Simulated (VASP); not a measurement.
# TaN (C222_1) in VASP: notebook

Runs on TaN. Level: PBEsol. Tasks: single point.

Everything below comes from runs of VASP 6.6.1. Logs are shortened: lines on timing, memory, paths and dates and some standing lists are left out, and cuts for length are marked.

### Step 1. The cell of the first run

The structure is orthorhombic, space group C222_1 (No. 20). Conventional cell: a = 2.774 Å, b = 4.804 Å, c = 5.860 Å, α = 90.00°, β = 90.00°, γ = 90.00°. Ta (site symmetry 2) has 6 N at 2.09 to 2.26 Å and 6 Ta at 2.77 Å within 2.8 Å. N (site symmetry 2) has 6 Ta at 2.09 to 2.26 Å and 6 N at 2.77 Å within 2.8 Å.

### Step 2. Single point, PBEsol (atoms displaced along a vibrational mode, the cell strained)

File INCAR:

```
SYSTEM = TaN
ALGO = Normal ; EDIFF = 1E-6
ENCUT = 520 ; GGA = PS
ISIF = 2 ; ISMEAR = 0
LASPH = .True. ; LCHARG = .False.
LREAL = .False. ; LWAVE = .False.
NBANDS = 24 ; NELM = 60
PREC = Accurate ; SIGMA = 0.15
```

File KPOINTS:

```
k-points
0
Gamma
  15 15 8
  0 0 0
```

File POSCAR:

```
TaN
1.0
    2.7736134188      0.0000000000      0.0000000000
   -1.3868067094      2.4020196810      0.0000000000
    0.0000000000      0.0000000000      5.8600190937
Ta N
2 2
Direct
   -0.0491488825      0.0000000000      0.0000000000
    0.0491488825      0.0000000000      0.5000000000
    0.3333333333      0.6666666667      0.2500000000
    0.6666666667      0.3333333333      0.7500000000
```

Potentials or basis: VASP PAW PBE potentials, release 64 (Ta_pv, N).

Started as:

```
$ cat potpaw_PBE.64/Ta_pv/POTCAR potpaw_PBE.64/N/POTCAR > POTCAR
$ mpirun -np 1 vasp_std > vasp.out
```

OUTCAR:

```text
SYSTEM = TaN
   EDIFF = 1E-6
   ENCUT = 520
   GGA = PS
   ISIF = 2
   ISMEAR = 0
   LASPH = .True.
   LREAL = .False.
   NELM = 60
   PREC = Accurate

 ion  position               nearest neighbor table
   1  0.951  0.000  0.000-   4 2.09   3 2.09   3 2.17   4 2.17   3 2.26   4 2.26   2 2.94   2 2.94

   2  0.049  0.000  0.500-   3 2.09   4 2.09   4 2.17   3 2.17   4 2.26   3 2.26   1 2.94   1 2.94

   3  0.333  0.667  0.250-   2 2.09   1 2.09   1 2.17   2 2.17   1 2.26   2 2.26
   4  0.667  0.333  0.750-   1 2.09   2 2.09   2 2.17   1 2.17   2 2.26   1 2.26

  LATTYP: Found a hexagonal cell.
 ALAT       =     2.7736134188
 C/A-ratio  =     2.1127742799

  Lattice vectors:

 A1 = (   2.7736134188,   0.0000000000,   0.0000000000)
 A2 = (  -1.3868067094,   2.4020196810,   0.0000000000)
 A3 = (   0.0000000000,   0.0000000000,   5.8600190937)

Analysis of symmetry for initial positions (statically):
=====================================================================
 Subroutine PRICEL returns:
 Original cell was already a primitive cell.

 Routine SETGRP: Setting up the symmetry group for a
 hexagonal supercell.

 Subroutine GETGRP returns: Found  4 space group operations
 (whereof  2 operations were pure point group operations)
 out of a pool of 24 trial point group operations.

The static configuration has the point symmetry C_2 .
 The point group associated with its full space group is D_2 .

Analysis of symmetry for dynamics (positions and initial velocities):
=====================================================================
 Subroutine PRICEL returns:
 Original cell was already a primitive cell.

 Routine SETGRP: Setting up the symmetry group for a
 hexagonal supercell.

 Subroutine GETGRP returns: Found  4 space group operations
 (whereof  2 operations were pure point group operations)
 out of a pool of 24 trial point group operations.

The dynamic configuration has the point symmetry C_2 .
 The point group associated with its full space group is D_2 .

 Subroutine INISYM returns: Found  4 space group operations
 (whereof  2 operations are pure point group operations),
 and found     1 'primitive' translations

----------------------------------------------------------------------------------------

                                     Primitive cell

  volume of cell :      39.0411

  direct lattice vectors                    reciprocal lattice vectors
     2.773613419  0.000000000  0.000000000     0.360540511  0.208158161  0.000000000
    -1.386806709  2.402019681  0.000000000     0.000000000  0.416316322  0.000000000
     0.000000000  0.000000000  5.860019094     0.000000000  0.000000000  0.170647908

  length of vectors
     2.773613419  2.773613419  5.860019094     0.416316322  0.416316322  0.170647908

  position of ions in fractional coordinates (direct lattice)
     0.950851118  0.000000000  0.000000000
     0.049148882  0.000000000  0.500000000
     0.333333333  0.666666667  0.250000000
     0.666666667  0.333333333  0.750000000

  ion indices of the primitive-cell ions
   primitive index   ion index
                 1           1
                 2           2
                 3           3
                 4           4

----------------------------------------------------------------------------------------

 KPOINTS: k-points

Automatic generation of k-mesh.
 Grid dimensions read from file:
 generate k-points for:   15   15    8

 Generating k-lattice:

  Cartesian coordinates                     Fractional coordinates (reciprocal lattice)
     0.024036034  0.013877211  0.000000000     0.066666667  0.000000000  0.000000000
     0.000000000  0.027754421  0.000000000     0.000000000  0.066666667  0.000000000
     0.000000000  0.000000000  0.021330989     0.000000000  0.000000000  0.125000000

  Length of vectors
     0.027754421  0.027754421  0.021330989

  Shift w.r.t. Gamma in fractional coordinates (k-lattice)
     0.000000000  0.000000000  0.000000000

 Subroutine IBZKPT returns following result:
 ===========================================

 Found    320 irreducible k-points:

 Following reciprocal coordinates:
            Coordinates               Weight
  0.000000  0.000000  0.000000      1.000000
  0.066667  0.000000  0.000000      4.000000
  0.000000  0.066667  0.000000      2.000000
  0.133333  0.000000  0.000000      4.000000
  0.000000  0.133333  0.000000      2.000000
  0.200000  0.000000  0.000000      4.000000
[... 16 lines left out ...]
 -0.266667  0.200000  0.000000      4.000000
  0.266667  0.066667  0.000000      4.000000
 [... further k-points ...]
   k-points           NKPTS =    320   k-points in BZ     NKDIM =    320   number of bands    NBANDS=     24
   number of dos      NEDOS =    301   number of ions     NIONS =      4
   total plane-waves  NPLWV =  27648
   dimension x,y,z NGX =    24 NGY =   24 NGZ =   48
   dimension x,y,z NGXF=    48 NGYF=   48 NGZF=   96
   ions per type =               2   2
   NGX,Y,Z   is equivalent  to a cutoff of  14.39, 14.39, 13.62 a.u.
   NGXF,Y,Z  is equivalent  to a cutoff of  28.77, 28.77, 27.23 a.u.
 SYSTEM =  TaN
   PREC   = accura    normal or accurate (medium, high low for compatibility)
   ISTART =      0    job   : 0-new  1-cont  2-samecut
   ICHARG =      2    charge: 1-file 2-atom 10-const
   ISPIN  =      1    spin polarized calculation?
   LNONCOLLINEAR =      F non collinear calculations
   LSORBIT =      F    spin-orbit coupling
   LASPH  =      T    aspherical Exc in radial PAW
   ENCUT  =  520.0 eV  38.22 Ry    6.18 a.u.   5.16  5.16 10.90*2*pi/ulx,y,z
   NELM   =     60;   NELMIN=  2; NELMDL= -5     # of ELM steps
   EDIFF  = 0.1E-05   stopping-criterion for ELM
   LREAL  =      F    real-space projection
   EDIFFG = 0.1E-04   stopping-criterion for IOM
   NSW    =      0    number of steps for IOM
   IBRION =     -1    ionic relax: 0-MD 1-quasi-New 2-CG
   NFREE  =      0    steps in history (QN), initial steepest desc. (CG)
   ISIF   =      2    stress and relaxation
   ISYM   =      2    0-nonsym 1-usesym 2-fastsym
   POTIM  = 0.5000    time-step for ionic-motion
   TEBEG  =    0.0;   TEEND  =   0.0 temperature during run
   PSTRESS=    0.0 pullay stress
   NELECT =      32.0000    total number of electrons
   NUPDOWN=      -1.0000    fix difference up-down
   EMIN   =  10.00;   EMAX   =-10.00  energy-range for DOS
   EFERMI =   0.00;   METHOD = LEGACY
   ISMEAR =     0;   SIGMA  =   0.15  broadening in eV -4-tet -1-fermi 0-gaus
   EFERMI_NEDOS =   21; number of points for ismear=-14 and -15
   IALGO  =     38    algorithm
   IMIX   =      4    mixing-type and parameters
     AMIX     =   0.40;   BMIX     =  1.00
     AMIX_MAG =   1.60;   BMIX_MAG =  1.00
  volume/ion in A,a.u.               =       9.76        65.87
  Fermi-wavevector in a.u.,A,eV,Ry     =   1.532090  2.895231 31.936958  2.347300
  Thomas-Fermi vector in A             =   2.639344
   LORBIT       =      0    0 simple, 1 ext, 2 COOP (PROOUT), +10 PAW based schemes
   GGA     = PS    functional components
   LHFCALC =     F    Hartree Fock is set to
   AEXX    =    0.0000 exact exchange contribution
   IVDW    =     0    specifies the selected vdW correction
   LEPSILON=     F    determine dielectric tensor
   LRPA    =     F    only Hartree local field effects (RPA)
 non-spin polarized calculation
 Gauss-broadening in eV      SIGMA  =   0.15
  energy-cutoff  :      520.00
  volume of cell :       39.04
 maximum number of plane-waves:      1068
 NGX is ok and might be reduce to    24

 number of electron      32.0000004 magnetization

 Free energy of the ion-electron system (eV)
  ---------------------------------------------------
  ext. energy  EPLUGINS =         0.00000000
  ---------------------------------------------------
  free energy    TOTEN  =       -46.00666094 eV

  energy without entropy =      -45.99559091  energy(sigma->0) =      -46.00112592

 E-fermi :   9.0452     XC(G=0): -14.0567

 val. band max:        9.0446061472   @ k =   0.2000   0.1333   0.2500
 cond. band min:       9.0495458528   @ k =   0.0000   0.1333   0.0000
 fundamental gap:      0.0049397055
 Fermi energy:         9.0452261615

 k-point     1 :       0.0000    0.0000    0.0000
  band No.  band energies     occupation
      1     -26.4309      2.00000
      2     -25.5242      2.00000
      3     -24.9641      2.00000
      4     -24.9583      2.00000
      5     -24.9085      2.00000
      6     -24.8943      2.00000
[... 16 lines left out ...]
     23      13.9100      0.00000
     24      15.5904      0.00000

 k-point     2 :       0.0667    0.0000    0.0000
  band No.  band energies     occupation
      1     -26.4115      2.00000
      2     -25.5129      2.00000
      3     -25.0484      2.00000
      4     -24.9834      2.00000
      5     -24.9773      2.00000
      6     -24.9138      2.00000
[... 16 lines left out ...]
     23      14.1869      0.00000
     24      15.4920      0.00000

 k-point     3 :       0.0000    0.0667    0.0000
  band No.  band energies     occupation
      1     -26.4117      2.00000
      2     -25.5126      2.00000
      3     -25.0438      2.00000
      4     -24.9817      2.00000
      5     -24.9726      2.00000
      6     -24.9251      2.00000
[... 16 lines left out ...]
     23      14.1740      0.00000
     24      15.5256      0.00000
[... 514 lines left out ...]
 k-point    23 :      -0.2667    0.2000    0.0000
  band No.  band energies     occupation
      1     -26.2158      2.00000
      2     -25.8184      2.00000
      3     -25.6975      2.00000
      4     -25.4012      2.00000
      5     -25.1682      2.00000
      6     -25.0928      2.00000
[... 16 lines left out ...]
     23      15.1596      0.00000
     24      16.1818      0.00000

 k-point    24 :       0.2667    0.0667    0.0000
  band No.  band energies     occupation
      1     -26.1590      2.00000
      2     -26.1141      2.00000
      3     -26.0105      2.00000
      4     -25.3463      2.00000
      5     -25.2598      2.00000
      6     -25.1792      2.00000
[... 16 lines left out ...]
     23      15.8774      0.00000
     24      16.8283      0.00000

 [... further k-points ...]

------------------------ aborting loop because EDIFF is reached ----------------------------------------

  FORCE on cell =-STRESS in cart. coord.  units (eV):
  Direction    XX          YY          ZZ          XY          YZ          ZX
  --------------------------------------------------------------------------------------
  -------------------------------------------------------------------------------------
  Total       11.1997524     10.8039169      5.8960026      0.0000000      0.0000000      0.0000000
  in kB      459.6184804    443.3740755    241.9617569      0.0000000      0.0000000      0.0000000
  external PRESSURE =     381.6514376 kB  Pullay stress =       0.0000000 kB

 VOLUME and BASIS-vectors are now :
 -----------------------------------------------------------------------------
  energy-cutoff  :      520.00
  volume of cell :       39.04
      direct lattice vectors                 reciprocal lattice vectors
     2.773613419  0.000000000  0.000000000     0.360540511  0.208158161  0.000000000
    -1.386806709  2.402019681  0.000000000     0.000000000  0.416316322  0.000000000
     0.000000000  0.000000000  5.860019094     0.000000000  0.000000000  0.170647908

 POSITION                                       TOTAL-FORCE (eV/Angst)
 -----------------------------------------------------------------------------------
      2.63729      0.00000      0.00000         2.423309      0.000000     -0.000000
      0.13632      0.00000      2.93001        -2.423309      0.000000     -0.000000
     -0.00000      1.60135      1.46500         0.000000     -0.147250      0.000000
      1.38681      0.80067      4.39501         0.000000      0.147250     -0.000000
 -----------------------------------------------------------------------------------
    total drift:                                0.000000      0.000000     -0.000000

  FREE ENERGIE OF THE ION-ELECTRON SYSTEM (eV)
  ---------------------------------------------------
  free  energy   TOTEN  =       -46.0066609353 eV

  energy  without entropy=      -45.9955909116  energy(sigma->0) =      -46.00112592
```

It took 2.4 min on 1 thread of Intel Xeon Platinum 8488C (Sapphire Rapids), shared host; peak memory 0.37 GiB.

Results:

```
Free energy            : -46.0067 eV
Pressure               : 38.2 GPa
Largest force          : 2.423 eV/Å
Band gap on the k mesh : zero (bands 16 and 17 overlap by 1.02 eV)
```

Forces in eV/Å, atoms in the order of the input:
```
Ta   2.423  0.000  0.000
Ta  -2.423  0.000  0.000
N    0.000 -0.147  0.000
N    0.000  0.147  0.000
```

Caveat: the cell differs from its parent crystal (atoms displaced along a vibrational mode, the cell strained); the stress differs along the axes, from 24 to 46 GPa; the PAW data sets were made with another functional, which shifts forces and pressure a little; spin-orbit coupling is left out, which moves the levels of the heavy elements.

### Step 3. Single point, PBEsol (atoms displaced along a vibrational mode, the cell strained)

File INCAR:

```
SYSTEM = TaN
PREC = Accurate ; ENCUT = 520
EDIFF = 1E-7 ; ISMEAR = 0
SIGMA = 0.15 ; LREAL = .FALSE.
LASPH = .TRUE. ; NELM = 80
ALGO = Normal ; ISIF = 2
LWAVE = .FALSE. ; LCHARG = .FALSE.
GGA = PS ; NBANDS = 24
```

File KPOINTS:

```
Automatic mesh
0
G
  15 15 8
  0 0 0
```

Changes to POSCAR since step 2:

```diff
@@ -8,4 +8,4 @@
 Direct
-   -0.0491488825      0.0000000000      0.0000000000
-    0.0491488825      0.0000000000      0.5000000000
+   -0.0327774590      0.0000000000      0.0000000000
+    0.0327774590      0.0000000000      0.5000000000
     0.3333333333      0.6666666667      0.2500000000
```

Potentials or basis: VASP PAW PBE potentials, release 64 (Ta_pv, N).

Started as:

```
$ cat potpaw_PBE.64/Ta_pv/POTCAR potpaw_PBE.64/N/POTCAR > POTCAR
$ mpirun -np 1 vasp_std > vasp.out
```

It took 2.6 min on 1 thread of Intel Xeon Platinum 8488C (Sapphire Rapids), shared host; peak memory 0.37 GiB.

The run converged. Its results:

```yaml
Free_energy: -46.1918 eV
Pressure: 36.2 GPa
Largest_force: 1.647 eV/Å
Band_gap_on_the_k_mesh: zero (bands 16 and 17 overlap by 1.11 eV)
```

Forces on the atoms (eV/Å):
```
Ta   1.647  0.000  0.000
Ta  -1.647  0.000  0.000
N    0.000 -0.065  0.000
N    0.000  0.065  0.000
```

Stress tensor (GPa, compression positive):
```
44.42  0.00  0.00
 0.00 43.73  0.00
 0.00  0.00 20.34
```

Levels at points of the mesh, in eV from the Fermi level:
```csv
k point,band 14,band 15,band 16,band 17,band 18,band 19
"(0.00, 0.00, 0.00)",-1.85,-1.81,-0.26,-0.23,0.93,0.97
"(0.00, 0.00, 0.50)",-3.80,-0.94,-0.94,1.23,1.23,1.24
```

Caveat: the cell differs from its parent crystal (atoms displaced along a vibrational mode, the cell strained); the stress differs along the axes, from 20 to 44 GPa; the PAW data sets were made with another functional, which shifts forces and pressure a little; spin-orbit coupling is left out, which moves the levels of the heavy elements.

### Step 4. Single point, PBEsol (atoms displaced along a vibrational mode, the cell strained)

File INCAR:

```
SYSTEM = TaN
ALGO = Normal ; EDIFF = 1E-7
ENCUT = 520 ; GGA = PS
ISIF = 2 ; ISMEAR = 0
LASPH = .TRUE. ; LCHARG = .FALSE.
LREAL = .FALSE. ; LWAVE = .FALSE.
NBANDS = 24 ; NELM = 80
PREC = Accurate ; SIGMA = 0.15
```

File KPOINTS:

```
k-points
0
G
  15 15 8
  0 0 0
```

File POSCAR:

```
TaN
1.0
    2.8120395214      0.0000000000      0.0000000000
   -1.4060197607      2.4352976620      0.0000000000
    0.0000000000      0.0000000000      5.8600190937
Ta N
2 2
Direct
   -0.0491488825      0.0000000000      0.0000000000
    0.0491488825      0.0000000000      0.5000000000
    0.3333333333      0.6666666667      0.2500000000
    0.6666666667      0.3333333333      0.7500000000
```

Started as:

```
$ cat potpaw_PBE.64/Ta_pv/POTCAR potpaw_PBE.64/N/POTCAR > POTCAR
$ mpirun -np 1 vasp_std > vasp.out
```

Wall time 3.2 min (1 thread of Intel Xeon Platinum 8488C (Sapphire Rapids), shared host); peak memory 0.38 GiB.

Results (log left out):

```
Free energy            : -46.2602 eV
Pressure               : 25.5 GPa
Largest force          : 2.291 eV/Å
Band gap on the k mesh : zero (bands 16 and 17 overlap by 0.95 eV)
```

Forces in eV/Å, atoms in the order of the input:
```
Ta   2.291  0.000  0.000
Ta  -2.291  0.000  0.000
N    0.000 -0.140  0.000
N    0.000  0.140  0.000
```

Stress tensor (GPa, compression positive):
```
30.28  0.00  0.00
 0.00 28.65  0.00
 0.00  0.00 17.53
```

Levels at points of the mesh, in eV from the Fermi level:
```
           k point  band 12  band 13  band 14  band 15  band 16  band 17  band 18  band 19  band 20  band 21
(0.00, 0.00, 0.00)    -4.67    -3.55    -2.11    -2.03    -0.31    -0.23     0.80     0.92     2.07     4.31
(0.00, 0.00, 0.50)    -3.92    -3.87    -3.87    -0.81    -0.81     1.14     1.14     1.15     1.15     4.70
```

Caveat: the cell differs from its parent crystal (atoms displaced along a vibrational mode, the cell strained); the stress differs along the axes, from 18 to 30 GPa; the PAW data sets were made with another functional, which shifts forces and pressure a little; spin-orbit coupling is left out, which moves the levels of the heavy elements.

### Step 5. The runs side by side

| cell | gap on the mesh (eV) | pressure (GPa) | largest force (eV/Å) |
| --- | --- | --- | --- |
| a = 2.774, b = 2.774, c = 5.860 Å, angles 90.0, 90.0, 120.0°, 4 atoms, atomic positions A | none | 38.2 | 2.42 |
| a = 2.774, b = 2.774, c = 5.860 Å, angles 90.0, 90.0, 120.0°, 4 atoms, atomic positions B | none | 36.2 | 1.65 |
| a = 2.812, b = 2.812, c = 5.860 Å, angles 90.0, 90.0, 120.0°, 4 atoms, atomic positions A | none | 25.5 | 2.29 |

Alike in all rows: task single point; level PBEsol; potentials or basis VASP PAW PBE potentials, release 64 (Ta_pv, N); no spin polarisation; k mesh 15 × 15 × 8; cutoff (eV) 520; smearing gaussian 0.15 eV.

Caveats: the PAW data sets were made with another functional, which shifts forces and pressure a little; spin-orbit coupling is left out, which moves the levels of the heavy elements; the stress differs along the axes, from 24 to 46 GPa (at least some runs); the stress differs along the axes, from 20 to 44 GPa (at least some runs); the stress differs along the axes, from 18 to 30 GPa (at least some runs).

Absolute energies hang on the potentials; compare differences alone.
